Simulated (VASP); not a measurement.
# TiAl (P4/mmm) in VASP: relaxation of cell and atoms with PBE

Aim: the relaxation of cell and atoms of TiAl with PBE.

Everything below comes from runs of VASP 6.6.1. Logs are shortened: lines on timing, memory, paths and dates and some standing lists are left out, and cuts for length are marked.

### 1 The cell of the first run

It takes space group P4/mmm (No. 123, tetragonal). The conventional cell has a = 2.811 Å, b = 2.811 Å, c = 4.066 Å, α = 90.00°, β = 90.00°, γ = 90.00°. Ti (site symmetry 4/mmm) has 4 Ti at 2.81 Å and 8 Al at 2.84 Å within 3.7 Å. Al (site symmetry 4/mmm) has 4 Al at 2.81 Å and 8 Ti at 2.84 Å within 3.7 Å.

### 2 Relaxation of cell and atoms, PBE

Input file INCAR:

```
SYSTEM = TiAl
  PREC = Accurate
  ENCUT = 600
  EDIFF = 1E-6
  ISMEAR = 0
  SIGMA = 0.1
  LREAL = .FALSE.
  LASPH = .TRUE.
  NELM = 60
  ALGO = Normal
  ISIF = 3
  LWAVE = .FALSE.
  LCHARG = .FALSE.
  GGA = PE
  IBRION = 2
  NSW = 100
  EDIFFG = -0.005
```

Input file KPOINTS:

```
regular mesh
0
G
  14 14 10
  0 0 0
```

Input file POSCAR:

```
TiAl
1.0
    2.8107518100      0.0000000000      0.0000000000
    0.0000000000      2.8107518100      0.0000000000
    0.0000000000      0.0000000000      4.0664219200
Ti Al
1 1
Direct
    0.5000000000      0.5000000000      0.5000000000
    0.0000000000      0.0000000000      0.0000000000
```

Potentials or basis: VASP PAW PBE potentials, release 64 (Ti_sv, Al).

On the command line:

```sh
$ cat potpaw_PBE.64/Ti_sv/POTCAR potpaw_PBE.64/Al/POTCAR > POTCAR
$ mpirun -np 1 vasp_std > vasp.out
```

OUTCAR:

```text
SYSTEM = TiAl
   PREC = Accurate
   ENCUT = 600
   EDIFF = 1E-6
   ISMEAR = 0
   LREAL = .FALSE.
   LASPH = .TRUE.
   NELM = 60
   ISIF = 3
   GGA = PE
   IBRION = 2
   NSW = 100
   EDIFFG = -0.005

 ion  position               nearest neighbor table
   1  0.500  0.500  0.500-   2 2.84   2 2.84   2 2.84   2 2.84   2 2.84   2 2.84   2 2.84   2 2.84

   2  0.000  0.000  0.000-   1 2.84   1 2.84   1 2.84   1 2.84   1 2.84   1 2.84   1 2.84   1 2.84

  LATTYP: Found a simple tetragonal cell.
 ALAT       =     2.8107518100
 C/A-ratio  =     1.4467381665

  Lattice vectors:

 A1 = (   2.8107518100,   0.0000000000,   0.0000000000)
 A2 = (   0.0000000000,   2.8107518100,   0.0000000000)
 A3 = (   0.0000000000,   0.0000000000,   4.0664219200)

Analysis of symmetry for initial positions (statically):
=====================================================================
 Subroutine PRICEL returns:
 Original cell was already a primitive cell.

 Routine SETGRP: Setting up the symmetry group for a
 simple tetragonal supercell.

 Subroutine GETGRP returns: Found 16 space group operations
 (whereof 16 operations were pure point group operations)
 out of a pool of 16 trial point group operations.

The static configuration has the point symmetry D_4h.

Analysis of symmetry for dynamics (positions and initial velocities):
=====================================================================
 Subroutine PRICEL returns:
 Original cell was already a primitive cell.

 Routine SETGRP: Setting up the symmetry group for a
 simple tetragonal supercell.

 Subroutine GETGRP returns: Found 16 space group operations
 (whereof 16 operations were pure point group operations)
 out of a pool of 16 trial point group operations.

The dynamic configuration has the point symmetry D_4h.

 Subroutine INISYM returns: Found 16 space group operations
 (whereof 16 operations are pure point group operations),
 and found     1 'primitive' translations

----------------------------------------------------------------------------------------

                                     Primitive cell

  volume of cell :      32.1261

  direct lattice vectors                    reciprocal lattice vectors
     2.810751810  0.000000000  0.000000000     0.355776699  0.000000000  0.000000000
     0.000000000  2.810751810  0.000000000     0.000000000  0.355776699  0.000000000
     0.000000000  0.000000000  4.066421920     0.000000000  0.000000000  0.245916439

  length of vectors
     2.810751810  2.810751810  4.066421920     0.355776699  0.355776699  0.245916439

  position of ions in fractional coordinates (direct lattice)
     0.500000000  0.500000000  0.500000000
     0.000000000  0.000000000  0.000000000

  ion indices of the primitive-cell ions
   primitive index   ion index
                 1           1
                 2           2

----------------------------------------------------------------------------------------

 KPOINTS: regular mesh

Automatic generation of k-mesh.
 Grid dimensions read from file:
 generate k-points for:   14   14   10

 Generating k-lattice:

  Cartesian coordinates                     Fractional coordinates (reciprocal lattice)
     0.025412621  0.000000000  0.000000000     0.071428571  0.000000000  0.000000000
     0.000000000  0.025412621  0.000000000     0.000000000  0.071428571  0.000000000
     0.000000000  0.000000000  0.024591644     0.000000000  0.000000000  0.100000000

  Length of vectors
     0.025412621  0.025412621  0.024591644

  Shift w.r.t. Gamma in fractional coordinates (k-lattice)
     0.000000000  0.000000000  0.000000000

 Subroutine IBZKPT returns following result:
 ===========================================

 Found    216 irreducible k-points:

 Following reciprocal coordinates:
            Coordinates               Weight
  0.000000  0.000000  0.000000      1.000000
  0.071429  0.000000  0.000000      4.000000
  0.142857  0.000000  0.000000      4.000000
  0.214286  0.000000  0.000000      4.000000
  0.285714  0.000000  0.000000      4.000000
  0.357143  0.000000  0.000000      4.000000
[... 16 lines left out ...]
  0.285714  0.214286  0.000000      8.000000
  0.357143  0.214286  0.000000      8.000000
 [... further k-points ...]
   k-points           NKPTS =    216   k-points in BZ     NKDIM =    216   number of bands    NBANDS=     11
   number of dos      NEDOS =    301   number of ions     NIONS =      2
   total plane-waves  NPLWV =  18432
   dimension x,y,z NGX =    24 NGY =   24 NGZ =   32
   dimension x,y,z NGXF=    48 NGYF=   48 NGZF=   64
   ions per type =               1   1
   NGX,Y,Z   is equivalent  to a cutoff of  14.20, 14.20, 13.08 a.u.
   NGXF,Y,Z  is equivalent  to a cutoff of  28.39, 28.39, 26.16 a.u.
 SYSTEM =  TiAl
   PREC   = accura    normal or accurate (medium, high low for compatibility)
   ISTART =      0    job   : 0-new  1-cont  2-samecut
   ICHARG =      2    charge: 1-file 2-atom 10-const
   ISPIN  =      1    spin polarized calculation?
   LNONCOLLINEAR =      F non collinear calculations
   LSORBIT =      F    spin-orbit coupling
   LASPH  =      T    aspherical Exc in radial PAW
   ENCUT  =  600.0 eV  44.10 Ry    6.64 a.u.   5.61  5.61  8.12*2*pi/ulx,y,z
   NELM   =     60;   NELMIN=  2; NELMDL= -5     # of ELM steps
   EDIFF  = 0.1E-05   stopping-criterion for ELM
   LREAL  =      F    real-space projection
   EDIFFG = -.5E-02   stopping-criterion for IOM
   NSW    =    100    number of steps for IOM
   IBRION =      2    ionic relax: 0-MD 1-quasi-New 2-CG
   NFREE  =      1    steps in history (QN), initial steepest desc. (CG)
   ISIF   =      3    stress and relaxation
   ISYM   =      2    0-nonsym 1-usesym 2-fastsym
   POTIM  = 0.5000    time-step for ionic-motion
   TEBEG  =    0.0;   TEEND  =   0.0 temperature during run
   PSTRESS=    0.0 pullay stress
   NELECT =      15.0000    total number of electrons
   NUPDOWN=      -1.0000    fix difference up-down
   EMIN   =  10.00;   EMAX   =-10.00  energy-range for DOS
   EFERMI =   0.00;   METHOD = LEGACY
   ISMEAR =     0;   SIGMA  =   0.10  broadening in eV -4-tet -1-fermi 0-gaus
   EFERMI_NEDOS =   21; number of points for ismear=-14 and -15
   IALGO  =     38    algorithm
   IMIX   =      4    mixing-type and parameters
     AMIX     =   0.40;   BMIX     =  1.00
     AMIX_MAG =   1.60;   BMIX_MAG =  1.00
  volume/ion in A,a.u.               =      16.06       108.40
  Fermi-wavevector in a.u.,A,eV,Ry     =   1.270046  2.400039 21.946425  1.613017
  Thomas-Fermi vector in A             =   2.403054
   LORBIT       =      0    0 simple, 1 ext, 2 COOP (PROOUT), +10 PAW based schemes
   GGA     = PE    functional components
   LHFCALC =     F    Hartree Fock is set to
   AEXX    =    0.0000 exact exchange contribution
   IVDW    =     0    specifies the selected vdW correction
   LEPSILON=     F    determine dielectric tensor
   LRPA    =     F    only Hartree local field effects (RPA)
 conjugate gradient relaxation of ions
 non-spin polarized calculation
 Gauss-broadening in eV      SIGMA  =   0.10
  energy-cutoff  :      600.00
  volume of cell :       32.13
 maximum number of plane-waves:      1104
 NGX is ok and might be reduce to    24

--------------------------------------- Ionic step        1  -------------------------------------------

 number of electron      14.9999999 magnetization

 Free energy of the ion-electron system (eV)
  ---------------------------------------------------
  ext. energy  EPLUGINS =         0.00000000
  ---------------------------------------------------
  free energy    TOTEN  =       -12.39438152 eV

  energy without entropy =      -12.38597236  energy(sigma->0) =      -12.39017694

------------------------ aborting loop because EDIFF is reached ----------------------------------------

  FORCE on cell =-STRESS in cart. coord.  units (eV):
  Direction    XX          YY          ZZ          XY          YZ          ZX
  --------------------------------------------------------------------------------------
  -------------------------------------------------------------------------------------
  Total        0.2393176      0.2393176      0.2186549      0.0000000     -0.0000000      0.0000000
  in kB       11.9351452     11.9351452     10.9046647      0.0000000     -0.0000000      0.0000000
  external PRESSURE =      11.5916517 kB  Pullay stress =       0.0000000 kB
[... 93 lines left out ...]
  energy  without entropy=      -12.3870404867  energy(sigma->0) =      -12.39130356

--------------------------------------- Ionic step        4  -------------------------------------------

 number of electron      14.9999999 magnetization

 Free energy of the ion-electron system (eV)
  ---------------------------------------------------
  ext. energy  EPLUGINS =         0.00000000
  ---------------------------------------------------
  free energy    TOTEN  =       -12.39556623 eV

  energy without entropy =      -12.38704290  energy(sigma->0) =      -12.39130456

 E-fermi :   8.3319     XC(G=0): -11.0359

 val. band max:        8.3282043918   @ k =   0.2143   0.1429   0.5000
 cond. band min:       8.3589834894   @ k =   0.3571   0.1429   0.2000
 fundamental gap:      0.0307790975
 Fermi energy:         8.3318643467

 k-point     1 :       0.0000    0.0000    0.0000
  band No.  band energies     occupation
      1     -48.3070      2.00000
      2     -24.7045      2.00000
      3     -24.2578      2.00000
      4     -24.2577      2.00000
      5      -0.7191      2.00000
      6       6.4496      2.00000
      7       7.4817      2.00000
      8       7.9220      2.00000
      9      10.4836      0.00000
     10      10.4836      0.00000
     11      11.6324      0.00000
[... 309 lines left out ...]
 k-point    24 :       0.3571    0.2143    0.0000
  band No.  band energies     occupation
      1     -48.2374      2.00000
      2     -24.6362      2.00000
      3     -24.6238      2.00000
      4     -24.4042      2.00000
      5       2.4630      2.00000
      6       6.5889      2.00000
      7       7.2327      2.00000
      8       8.3063      1.28254
      9       9.2847      0.00000
     10       9.6714      0.00000
     11      11.9133      0.00000

 [... further k-points ...]

------------------------ aborting loop because EDIFF is reached ----------------------------------------

  FORCE on cell =-STRESS in cart. coord.  units (eV):
  Direction    XX          YY          ZZ          XY          YZ          ZX
  --------------------------------------------------------------------------------------
  -------------------------------------------------------------------------------------
  Total        0.0041435      0.0041435     -0.0086987      0.0000000      0.0000000      0.0000000
  in kB        0.2045977      0.2045977     -0.4295226      0.0000000      0.0000000      0.0000000
  external PRESSURE =      -0.0067757 kB  Pullay stress =       0.0000000 kB
[... 17 lines left out ...]
  FREE ENERGIE OF THE ION-ELECTRON SYSTEM (eV)
  ---------------------------------------------------
  free  energy   TOTEN  =       -12.3955662311 eV

  energy  without entropy=      -12.3870428985  energy(sigma->0) =      -12.39130456

 reached required accuracy - stopping structural energy minimisation
```

Run time: 62 s. Hardware: 1 thread of Intel Xeon 6975P-C (Granite Rapids), shared host; peak memory 0.24 GiB.

Results:

```
Free energy                           : -12.3956 eV
Relaxed volume                        : 16.22 Å³/atom
Relaxed cell                          : a = 2.820 Å, b = 2.820 Å, c = 4.079 Å, α = 90.00°, β = 90.00°, γ = 90.00°
Space group after relaxing (to 0.1 Å) : P4/mmm (No. 123)
Energy gained by relaxing             : 0.6 meV/atom
Ionic steps                           : 4
Pressure after relaxing               : 0.0 GPa
Band gap on the k mesh                : zero (an odd number of electrons rules out a gap without spin polarisation)
```

The path:
| step | energy change (eV) | largest force (eV/Å) | pressure (GPa) | volume (Å³) |
| --- | --- | --- | --- | --- |
| 1 | 0.0000 | 0.0000 | 1.16 | 32.13 |
| 2 | -0.0007 | 0.0000 | -0.75 | 32.67 |
| 3 | -0.0012 | 0.0000 | -0.02 | 32.45 |
| 4 | -0.0012 | 0.0000 | 0.00 | 32.45 |

Final structure:
```yaml
crystal:
  lattice:
    - [2.82037, 0.00000, 0.00000]
    - [0.00000, 2.82037, 0.00000]
    - [0.00000, 0.00000, 4.07913]
  atoms:
    - { symbol: Ti, position: [0.50000, 0.50000, 0.50000] }
    - { symbol: Al, position: [0.00000, 0.00000, 0.00000] }
```

The gap in the log of VASP goes by the Fermi energy; the results here count the filled bands.